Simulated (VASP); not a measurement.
ZnO, 20 atoms in the cell. The cell holds a slab with vacuum, 20 atoms: a = 5.293 Å, b = 5.680 Å, c = 31.316 Å, α = 90.00°, β = 90.00°, γ = 90.00°. 

* Program: VASP 6.6.1
* Task: single point
* Functional: PBE
* Potentials or basis: VASP PAW PBE potentials, release 64 (Zn, O)
* Cutoff: 520 eV
* k mesh: 7 × 6 × 1
* Occupations: gaussian, width 0.1 eV
* Spin: no spin polarisation
* Dipole correction: yes
* Further INCAR settings: LREAL = Auto; ALGO = Normal; EDIFF = 1e-06; NBANDS = 106

Potentials or basis: VASP PAW PBE potentials, release 64 (Zn, O).

Command:

```bash
$ cat potpaw_PBE.64/Zn/POTCAR potpaw_PBE.64/O/POTCAR > POTCAR
$ mpirun -np 1 vasp_std > vasp.out
```

Hardware: 1 × NVIDIA H100 80GB with 1 thread of Intel(R) Xeon(R) Platinum 8481C CPU @ 2.70GHz (Sapphire Rapids), with other jobs on the host.

**Question.** Estimate the wall time of this run.

**Answer.** Wall time 17 min on 1 × NVIDIA H100 80GB with 1 thread of Intel(R) Xeon(R) Platinum 8481C CPU @ 2.70GHz (Sapphire Rapids), with other jobs on the host, peak memory 2.5 GiB. Counts: scf iterations 38, k points 22.
